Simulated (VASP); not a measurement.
# Mg (P6_3/mmc) in VASP: notebook

The runs below take Mg through single point, relaxation of cell and atoms, with PBE.

Program: VASP 6.6.1. These are calculated values, not measurements. Logs are shortened: lines on timing, memory, paths and dates and some standing lists are left out, and cuts for length are marked.

## Step 1: The cell of the first run

It takes space group P6_3/mmc (No. 194, hexagonal). Conventional cell: a = 3.206 Å, b = 3.206 Å, c = 10.355 Å, α = 90.00°, β = 90.00°, γ = 120.00°. Within 4.2 Å of Mg (site symmetry -3m) lie 12 Mg at 3.18 to 3.21 Å. Within 4.2 Å of Mg (site symmetry -6m2) lie 12 Mg at 3.18 to 3.21 Å.

## Step 2: Single point, PBE

The input, INCAR:

```
SYSTEM = Mg
PREC = Accurate
ENCUT = 600
EDIFF = 1E-6
ISMEAR = -1
SIGMA = 0.05
LREAL = .False.
LASPH = .True.
NELM = 120
ALGO = Normal
ISIF = 2
LWAVE = .False.
LCHARG = .False.
GGA = PE
NBANDS = 12
GGA_COMPAT = .False.
```

The input, KPOINTS:

```
regular mesh
0
Gamma
  8 8 3
  0 0 0
```

The input, POSCAR:

```
Mg
1.0
    3.2056601275      0.0000000000      0.0000000000
   -1.6028300637      2.7761831063      0.0000000000
    0.0000000000      0.0000000000     10.3553413494
Mg
4
Direct
    0.0000000000      0.0000000000      0.0000000000
    0.3333333333      0.6666666667      0.2500000000
    0.0000000000      0.0000000000      0.5000000000
    0.6666666667      0.3333333333      0.7500000000
```

Potentials or basis: VASP PAW PBE potentials, release 64 (Mg).

The run is started by

```sh
$ cat potpaw_PBE.64/Mg/POTCAR > POTCAR
$ mpirun -np 1 vasp_std > vasp.out
```

OUTCAR:

```text
SYSTEM = Mg
   PREC = Accurate
   ENCUT = 600
   EDIFF = 1E-6
   ISMEAR = -1
   LREAL = .False.
   LASPH = .True.
   NELM = 120
   ISIF = 2
   GGA = PE

 ion  position               nearest neighbor table
   1  0.000  0.000  0.000-   2 3.18   4 3.18   2 3.18   4 3.18   4 3.18   2 3.18
   2  0.333  0.667  0.250-   1 3.18   3 3.18   1 3.18   3 3.18   1 3.18   3 3.18
   3  0.000  0.000  0.500-   2 3.18   4 3.18   2 3.18   4 3.18   4 3.18   2 3.18
   4  0.667  0.333  0.750-   1 3.18   3 3.18   1 3.18   3 3.18   1 3.18   3 3.18

  LATTYP: Found a hexagonal cell.
 ALAT       =     3.2056601275
 C/A-ratio  =     3.2303303961

  Lattice vectors:

 A1 = (   3.2056601275,   0.0000000000,   0.0000000000)
 A2 = (  -1.6028300637,   2.7761831063,   0.0000000000)
 A3 = (   0.0000000000,   0.0000000000,  10.3553413494)

Analysis of symmetry for initial positions (statically):
=====================================================================
 Subroutine PRICEL returns:
 Original cell was already a primitive cell.

 Routine SETGRP: Setting up the symmetry group for a
 hexagonal supercell.

 Subroutine GETGRP returns: Found 24 space group operations
 (whereof 12 operations were pure point group operations)
 out of a pool of 24 trial point group operations.

The static configuration has the point symmetry D_3d.
 The point group associated with its full space group is D_6h.

Analysis of symmetry for dynamics (positions and initial velocities):
=====================================================================
 Subroutine PRICEL returns:
 Original cell was already a primitive cell.

 Routine SETGRP: Setting up the symmetry group for a
 hexagonal supercell.

 Subroutine GETGRP returns: Found 24 space group operations
 (whereof 12 operations were pure point group operations)
 out of a pool of 24 trial point group operations.

The dynamic configuration has the point symmetry D_3d.
 The point group associated with its full space group is D_6h.

 Subroutine INISYM returns: Found 24 space group operations
 (whereof 12 operations are pure point group operations),
 and found     1 'primitive' translations

----------------------------------------------------------------------------------------

                                     Primitive cell

  volume of cell :      92.1574

  direct lattice vectors                    reciprocal lattice vectors
     3.205660127  0.000000000  0.000000000     0.311948229  0.180103394  0.000000000
    -1.602830064  2.776183106  0.000000000     0.000000000  0.360206788  0.000000000
     0.000000000  0.000000000 10.355341349     0.000000000  0.000000000  0.096568521

  length of vectors
     3.205660127  3.205660127 10.355341349     0.360206788  0.360206788  0.096568521

  position of ions in fractional coordinates (direct lattice)
     0.000000000  0.000000000  0.000000000
     0.333333333  0.666666667  0.250000000
     0.000000000  0.000000000  0.500000000
     0.666666667  0.333333333  0.750000000

  ion indices of the primitive-cell ions
   primitive index   ion index
                 1           1
                 2           2
                 3           3
                 4           4

----------------------------------------------------------------------------------------

 KPOINTS: regular mesh

Automatic generation of k-mesh.
 Grid dimensions read from file:
 generate k-points for:    8    8    3

 Generating k-lattice:

  Cartesian coordinates                     Fractional coordinates (reciprocal lattice)
     0.038993529  0.022512924  0.000000000     0.125000000  0.000000000  0.000000000
     0.000000000  0.045025849  0.000000000     0.000000000  0.125000000  0.000000000
     0.000000000  0.000000000  0.032189507     0.000000000  0.000000000  0.333333333

  Length of vectors
     0.045025849  0.045025849  0.032189507

  Shift w.r.t. Gamma in fractional coordinates (k-lattice)
     0.000000000  0.000000000  0.000000000

 Subroutine IBZKPT returns following result:
 ===========================================

 Found     20 irreducible k-points:

 Following reciprocal coordinates:
            Coordinates               Weight
  0.000000  0.000000  0.000000      1.000000
  0.125000  0.000000  0.000000      6.000000
  0.250000  0.000000  0.000000      6.000000
  0.375000  0.000000  0.000000      6.000000
  0.500000  0.000000  0.000000      3.000000
  0.125000  0.125000  0.000000      6.000000
[... 12 lines left out ...]
  0.250000  0.250000  0.333333     12.000000
  0.375000  0.250000  0.333333     12.000000
   k-points           NKPTS =     20   k-points in BZ     NKDIM =     20   number of bands    NBANDS=     12
   number of dos      NEDOS =    301   number of ions     NIONS =      4
   total plane-waves  NPLWV =  65856
   dimension x,y,z NGX =    28 NGY =   28 NGZ =   84
   dimension x,y,z NGXF=    56 NGYF=   56 NGZF=  168
   ions per type =               4
   NGX,Y,Z   is equivalent  to a cutoff of  14.52, 14.52, 13.49 a.u.
   NGXF,Y,Z  is equivalent  to a cutoff of  29.04, 29.04, 26.97 a.u.
 SYSTEM =  Mg
   PREC   = accura    normal or accurate (medium, high low for compatibility)
   ISTART =      0    job   : 0-new  1-cont  2-samecut
   ICHARG =      2    charge: 1-file 2-atom 10-const
   ISPIN  =      1    spin polarized calculation?
   LNONCOLLINEAR =      F non collinear calculations
   LSORBIT =      F    spin-orbit coupling
   LASPH  =      T    aspherical Exc in radial PAW
   ENCUT  =  600.0 eV  44.10 Ry    6.64 a.u.   6.40  6.40 20.68*2*pi/ulx,y,z
   NELM   =    120;   NELMIN=  2; NELMDL= -5     # of ELM steps
   EDIFF  = 0.1E-05   stopping-criterion for ELM
   LREAL  =      F    real-space projection
   EDIFFG = 0.1E-04   stopping-criterion for IOM
   NSW    =      0    number of steps for IOM
   IBRION =     -1    ionic relax: 0-MD 1-quasi-New 2-CG
   NFREE  =      0    steps in history (QN), initial steepest desc. (CG)
   ISIF   =      2    stress and relaxation
   ISYM   =      2    0-nonsym 1-usesym 2-fastsym
   POTIM  = 0.5000    time-step for ionic-motion
   TEBEG  =    0.0;   TEEND  =   0.0 temperature during run
   PSTRESS=    0.0 pullay stress
   NELECT =       8.0000    total number of electrons
   NUPDOWN=      -1.0000    fix difference up-down
   EMIN   =  10.00;   EMAX   =-10.00  energy-range for DOS
   EFERMI =   0.00;   METHOD = LEGACY
   ISMEAR =    -1;   SIGMA  =   0.05  broadening in eV -4-tet -1-fermi 0-gaus
   EFERMI_NEDOS =   21; number of points for ismear=-14 and -15
   IALGO  =     38    algorithm
   IMIX   =      4    mixing-type and parameters
     AMIX     =   0.40;   BMIX     =  1.00
     AMIX_MAG =   1.60;   BMIX_MAG =  1.00
  volume/ion in A,a.u.               =      23.04       155.48
  Fermi-wavevector in a.u.,A,eV,Ry     =   0.724872  1.369810  7.149043  0.525440
  Thomas-Fermi vector in A             =   1.815451
   LORBIT       =      0    0 simple, 1 ext, 2 COOP (PROOUT), +10 PAW based schemes
   GGA     = PE    functional components
   LHFCALC =     F    Hartree Fock is set to
   AEXX    =    0.0000 exact exchange contribution
   IVDW    =     0    specifies the selected vdW correction
   LEPSILON=     F    determine dielectric tensor
   LRPA    =     F    only Hartree local field effects (RPA)
 non-spin polarized calculation
  energy-cutoff  :      600.00
  volume of cell :       92.16
 maximum number of plane-waves:      3103
 NGX is ok and might be reduce to    28

 number of electron       8.0000000 magnetization

 Free energy of the ion-electron system (eV)
  ---------------------------------------------------
  ext. energy  EPLUGINS =         0.00000000
  ---------------------------------------------------
  free energy    TOTEN  =        -6.06467172 eV

  energy without entropy =       -6.05314437  energy(sigma->0) =       -6.05890804

 E-fermi :   2.6498     XC(G=0):  -8.4798

 val. band max:        2.5744736233   @ k =   0.2500   0.0000   0.0000
 cond. band min:       2.6520328406   @ k =   0.3750   0.1250   0.3333
 fundamental gap:      0.0775592172
 Fermi energy:         2.6498497614

 k-point     1 :       0.0000    0.0000    0.0000
  band No.  band energies     occupation
      1      -4.3015      2.00000
      2      -2.9056      2.00000
      3      -2.9021      2.00000
      4       0.9612      2.00000
      5       1.4223      2.00000
      6       7.7061      0.00000
      7       7.7160      0.00000
      8      13.4962      0.00000
      9      13.4962      0.00000
     10      13.5432      0.00000
     11      13.5432      0.00000
     12      14.2796      0.00000

 k-point     2 :       0.1250    0.0000    0.0000
  band No.  band energies     occupation
      1      -3.9960      2.00000
      2      -2.6045      2.00000
      3      -2.6010      2.00000
      4       1.2404      2.00000
      5       1.7186      2.00000
      6       7.9125      0.00000
      7       7.9502      0.00000
      8      10.0375      0.00000
      9      11.0967      0.00000
     10      11.1804      0.00000
     11      11.7298      0.00000
     12      12.6556      0.00000

 k-point     3 :       0.2500    0.0000    0.0000
  band No.  band energies     occupation
      1      -3.0851      2.00000
      2      -1.7071      2.00000
      3      -1.7032      2.00000
      4       2.0783      1.99998
      5       2.5745      1.63739
      6       6.2876      0.00000
      7       7.3996      0.00000
      8       7.5485      0.00000
      9       8.8734      0.00000
     10       8.9698      0.00000
     11      10.4464      0.00000
     12      10.7107      0.00000
[... 226 lines left out ...]
 k-point    19 :       0.2500    0.2500    0.3333
  band No.  band energies     occupation
      1      -0.5483      2.00000
      2      -0.1000      2.00000
      3       1.6512      2.00000
      4       2.8688      0.02475
      5       4.0284      0.00000
      6       4.1785      0.00000
      7       4.4215      0.00000
      8       4.5786      0.00000
      9       6.1702      0.00000
     10       6.3739      0.00000
     11       7.0977      0.00000
     12       7.7348      0.00000

 k-point    20 :       0.3750    0.2500    0.3333
  band No.  band energies     occupation
      1       1.4675      2.00000
      2       1.4738      2.00000
      3       1.9008      2.00000
      4       1.9038      2.00000
      5       3.5164      0.00000
      6       3.6222      0.00000
      7       3.7449      0.00000
      8       4.4453      0.00000
      9       5.0922      0.00000
     10       5.3056      0.00000
     11       6.2616      0.00000
     12       7.4010      0.00000

------------------------ aborting loop because EDIFF is reached ----------------------------------------

  FORCE on cell =-STRESS in cart. coord.  units (eV):
  Direction    XX          YY          ZZ          XY          YZ          ZX
  --------------------------------------------------------------------------------------
  -------------------------------------------------------------------------------------
  Total       -0.0693164     -0.0693164     -0.0711422     -0.0000000     -0.0000000      0.0000000
  in kB       -1.2050816     -1.2050816     -1.2368244     -0.0000000     -0.0000000      0.0000000
  external PRESSURE =      -1.2156625 kB  Pullay stress =       0.0000000 kB

 VOLUME and BASIS-vectors are now :
 -----------------------------------------------------------------------------
  energy-cutoff  :      600.00
  volume of cell :       92.16
      direct lattice vectors                 reciprocal lattice vectors
     3.205660127  0.000000000  0.000000000     0.311948229  0.180103394  0.000000000
    -1.602830064  2.776183106  0.000000000     0.000000000  0.360206788  0.000000000
     0.000000000  0.000000000 10.355341349     0.000000000  0.000000000  0.096568521

 POSITION                                       TOTAL-FORCE (eV/Angst)
 -----------------------------------------------------------------------------------
      0.00000      0.00000      0.00000        -0.000000      0.000000      0.000000
     -0.00000      1.85079      2.58884         0.000000     -0.000000     -0.000000
      0.00000      0.00000      5.17767        -0.000000      0.000000      0.000000
      1.60283      0.92539      7.76651        -0.000000      0.000000      0.000000
 -----------------------------------------------------------------------------------
    total drift:                               -0.000000      0.000000     -0.000000

  FREE ENERGIE OF THE ION-ELECTRON SYSTEM (eV)
  ---------------------------------------------------
  free  energy   TOTEN  =        -6.0646717174 eV

  energy  without entropy=       -6.0531443697  energy(sigma->0) =       -6.05890804
```

Run time: 41 s. Hardware: 1 thread of Intel Xeon 8481C, shared host; peak memory 0.23 GiB.

What came out:

* Free energy: -6.0647 eV
* Pressure: -0.1 GPa
* Band gap on the k mesh: zero (bands 4 and 5 overlap by 2.23 eV)

## Step 3: Relaxation of cell and atoms, PBE, target pressure -2 GPa, at which the enthalpy is minimised

This run uses another cell than the first one, of 22.55 Å³/atom.

The input, INCAR:

```
PREC     = Accurate       # precision mode
ENCUT    = 600            # plane-wave cutoff, eV
EDIFF    = 1E-7           # SCF threshold, eV
ISMEAR   = -1             # smearing method
SIGMA    = 0.05           # smearing width, eV
LREAL    = F              # projectors in reciprocal space
LASPH    = T              # aspherical terms in the spheres
NELM     = 120            # most SCF steps
ALGO     = Normal         # electronic algorithm
ISIF     = 3              # what is computed and relaxed
LWAVE    = F              # write WAVECAR
LCHARG   = F              # write CHGCAR
GGA      = PE             # functional
IBRION   = 2              # ionic algorithm
NSW      = 60             # ionic steps
EDIFFG   = -0.005         # ionic threshold
PSTRESS  = -20.0        
GGA_COMPAT= F            
NELMIN   = 4
```

The input, KPOINTS:

```
Automatic mesh
0
Gamma
  8 8 3
```

The input, POSCAR:

```
Mg
1.0
    3.1768260000      0.0000000000      0.0000000000
   -1.5884130000      2.7512120194      0.0000000000
    0.0000000000      0.0000000000     10.3188620000
Mg
4
Direct
    0.0000000000      0.0000000000      0.0000000000
    0.3333333333      0.6666666667      0.2500000000
    0.0000000000      0.0000000000      0.5000000000
    0.6666666667      0.3333333333      0.7500000000
```

Potentials or basis: VASP PAW PBE potentials, release 64 (Mg).

The run is started by

```sh
$ cat potpaw_PBE.64/Mg/POTCAR > POTCAR
$ mpirun -np 1 vasp_std > vasp.out
```

Wall time 83 s (1 thread of Intel Xeon 8481C, shared host); peak memory 0.25 GiB.

The run converged. Its results:

```
Free energy                                                : -6.0266 eV
Relaxed volume                                             : 24.42 Å³/atom
Relaxed cell                                               : a = 3.269 Å, b = 3.269 Å, c = 10.559 Å, α = 90.00°, β = 90.00°, γ = 120.00°
Space group after relaxing (to 0.1 Å)                      : P6_3/mmc (No. 194)
Energy change on relaxing (the run minimises the enthalpy) : +8.6 meV/atom
Ionic steps                                                : 8
Pressure after relaxing                                    : -2.0 GPa
Band gap on the k mesh                                     : zero (bands 4 and 5 overlap by 2.22 eV)
```

Step by step:
```csv
step,energy change (eV),largest force (eV/Å),pressure (GPa),volume (Å³)
1,0.0000,0.0000,0.69,90.19
2,0.0095,0.0000,-1.22,95.22
3,0.0378,0.0000,-2.07,97.97
4,0.0350,0.0000,-2.01,97.75
5,0.0331,0.0000,-1.96,97.59
6,0.0330,0.0000,-1.96,97.59
7,0.0330,0.0000,-1.96,97.59
8,0.0343,0.0000,-1.99,97.69
```

Final structure:
```xyz
4
Lattice="3.2685 0.0000 0.0000 -1.6343 2.8306 0.0000 0.0000 0.0000 10.5589" Properties=species:S:1:pos:R:3 pbc="T T T"
Mg   -1.6343    2.8306    0.0000
Mg    0.0000    1.8871    2.6397
Mg    0.0000    0.0000    5.2794
Mg    1.6343    0.9435    7.9191
```

Levels at points of the mesh, in eV from the Fermi level:
```csv
k point,band 1,band 2,band 3,band 4,band 5,band 6,band 7,band 8
"(0.00, 0.00, 0.00)",-6.68,-5.34,-5.34,-1.57,-1.21,4.90,4.91,10.51
"(0.50, 0.00, 0.00)",-2.10,-2.07,-1.03,-1.01,-0.53,-0.53,2.68,2.89
```

Caveat: the cell is relaxed towards a set pressure, so the run minimises the enthalpy, not the energy.

The gap in the log of VASP goes by the Fermi energy; the results here count the filled bands.